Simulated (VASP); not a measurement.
Input of a VASP 6.6.1 run:

INCAR

```
ALGO     = Normal         # electronic algorithm
DIPOL    = 0.5 0.5 0.501
EDIFF    = 1E-6           # SCF threshold, eV
ENCUT    = 520            # plane-wave cutoff, eV
GGA      = PE             # functional
GGA_COMPAT= F            
IDIPOL   = 3            
ISIF     = 2              # what is computed and relaxed
ISMEAR   = 0              # smearing method
IVDW     = 12             # dispersion correction
LASPH    = T              # aspherical terms in the spheres
LCHARG   = F              # write CHGCAR
LDIPOL   = T            
LREAL    = F              # projectors in reciprocal space
LWAVE    = F              # write WAVECAR
NBANDS   = 13             # bands
NELM     = 120            # most SCF steps
NELMDL   = -8           
PREC     = Accurate       # precision mode
SIGMA    = 0.1            # smearing width, eV
```

The input KPOINTS:

```
k-points
0
Gamma
  9 9 1
```

File POSCAR:

```
BH2N
1.0
    2.5311500000      0.0000000000      0.0000000000
   -1.2655750000      2.1920402008      0.0000000000
    0.0000000000      0.0000000000     32.0000000000
B N H
1 1 2
Direct
    0.3333333333      0.6666666667      0.5080729167
    0.6666666667      0.3333333333      0.4919270833
    0.3333333333      0.6666666667      0.5440104167
    0.6666666667      0.3333333333      0.4600520833
```

Potentials or basis: VASP PAW PBE potentials, release 64 (B, N, H).

Launch:

```console
$ cat potpaw_PBE.64/B/POTCAR potpaw_PBE.64/N/POTCAR potpaw_PBE.64/H/POTCAR > POTCAR
$ mpirun -np 1 vasp_std > vasp.out
```

Problem. What does it give for the largest force?

Solution. 1.245 eV/Å.

Problem. Predict the dispersion energy per atom.

Solution. -0.071 eV.

Problem. Estimate the band gap on the k mesh.

Solution. 2.63 eV.

Forces in eV/Å, atoms in the order of the input:
```
B    0.000  0.000 -0.900
N    0.000  0.000  0.227
H    0.000  0.000  1.245
H    0.000  0.000 -0.572
```

The PBE+D3(BJ) single point behind this (4 atoms in its input) took 94 s on one MPI rank of Intel Xeon (Emerald Rapids). The host was shared, so the time is rough.
